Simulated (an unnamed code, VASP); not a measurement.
RuWO4: VASP beside the unnamed code

POSCAR

```
RuWO4
1.0
    4.7461920000      0.0000000000      0.0000000000
    0.0000000000      5.7803370000      0.0000000000
    0.0000000000      0.0000000000      5.0325010000
O W Ru
8 2 2
Direct
    0.2540000000      0.3757000000      0.3939000000
    0.7460000000      0.3757000000      0.1061000000
    0.7460000000      0.6243000000      0.6061000000
    0.2540000000      0.6243000000      0.8939000000
    0.2176000000      0.1080000000      0.9321000000
    0.7824000000      0.1080000000      0.5679000000
    0.7824000000      0.8920000000      0.0679000000
    0.2176000000      0.8920000000      0.4321000000
    0.0000000000      0.1773000000      0.2500000000
    0.0000000000      0.8227000000      0.7500000000
    0.5000000000      0.6712000000      0.2500000000
    0.5000000000      0.3288000000      0.7500000000
```

The input INCAR.step1:

```
PREC = Accurate
ENCUT = 520
ISMEAR = -1
SIGMA = 0.1
LREAL = F
LASPH = T
NELM = 60
NBANDS = 64
GGA = PE
ALGO = Normal
EDIFF = 1E-4
LWAVE = T
LCHARG = F
```

File INCAR.step2:

```
PREC = Accurate
ENCUT = 520
EDIFF = 1E-7
ISMEAR = -1
SIGMA = 0.1
LREAL = F
LASPH = T
NELM = 60
ALGO = Normal
ISIF = 2
LWAVE = F
LCHARG = T
METAGGA = R2SCAN
LMIXTAU = T
LELF = T
LVHAR = T
NBANDS = 64
ISTART = 1
```

KPOINTS

```
Automatic mesh
0
Gamma
  5 4 5
```

Input for the unnamed code:

```yaml
crystal:
  lattice:
    - [4.746192, 0.0, 0.0]
    - [0.0, 5.780337, 0.0]
    - [0.0, 0.0, 5.032501]
  atoms:
    - { symbol: O, position: [0.254, 0.3757, 0.3939] }
    - { symbol: O, position: [0.746, 0.3757, 0.1061] }
    - { symbol: O, position: [0.746, 0.6243, 0.6061] }
    - { symbol: O, position: [0.254, 0.6243, 0.8939] }
    - { symbol: W, position: [0.0, 0.1773, 0.25] }
    - { symbol: W, position: [0.0, 0.8227, 0.75] }
    - { symbol: O, position: [0.2176, 0.108, 0.9321] }
    - { symbol: O, position: [0.7824, 0.108, 0.5679] }
    - { symbol: O, position: [0.7824, 0.892, 0.0679] }
    - { symbol: O, position: [0.2176, 0.892, 0.4321] }
    - { symbol: Ru, position: [0.5, 0.6712, 0.25] }
    - { symbol: Ru, position: [0.5, 0.3288, 0.75] }
  symmetry: { tolerance: 0.0003 }
kpoints:
  mp_grid: { grid: [5, 4, 5], shift: [0, 0, 0] }
  band_path:
    path:
      - [0.0, 0.0, 0.0]
      - [0.0, 0.5, 0.0]
      - [0.0, 0.5, 0.5]
      - [0.0, 0.0, 0.5]
      - [0.0, 0.0, 0.0]
      - [-0.5, 0.0, 0.5]
      - [-0.5, 0.5, 0.5]
      - [0.0, 0.5, 0.0]
      - [-0.5, 0.5, 0.0]
      - [-0.5, 0.0, 0.0]
      - [0.0, 0.0, 0.0]
    npoints: 6
magnetization:
  spin_polarized: false
scf:
  occupations: { method: fermi_dirac }
  lower_state_search: "off"
  max_iter: 200
hamiltonian:
  pseudopotentials: { kind: paw }
  xc: r2scan
basis:
  ecutwfc: 500
  fft_grid_basis: typed
output:
  forces: true
  stress: true
  eigenvalues: true
  bader: true
  populations: true
  elf: true
  write_potential: true
  volumetric_format: npy
  dos:
    e_range: [-12, 8]
    de: 0.05
    projected: { site_lists: { O: [O], Ru: [Ru], W: [W] } }
checkpoint:
  read: saved_state
```

Alike in both runs: task single point; functional r2SCAN; k mesh 5 × 4 × 5; no spin polarisation.

|  | VASP | unnamed code |
| --- | --- | --- |
| version | VASP 6.6.1 | unnamed code |
| potentials or method | VASP PAW PBE potentials, release 64 (O, W_sv, Ru_pv) | PAW plane waves |
| plane-wave cutoff (eV) | 520 | 500 |
| occupations | fermi-dirac, width 0.1 eV | fermi-dirac |
| valence electrons in the cell | 104 | 108 |

VASP gave:

* pressure (GPa): -5.9
* rms of the force components (eV/Å): 0.752

What did the unnamed code give for the same quantities?

Pressure (GPa): -8.1; rms of the force components (eV/Å): 0.677.

VASP's potentials were made for PBE, not for r2SCAN. VASP's potentials hold 104 valence electrons a cell and the unnamed code's 108, so a difference there can come from the potentials and not from the codes.

Spin-orbit coupling is off throughout.
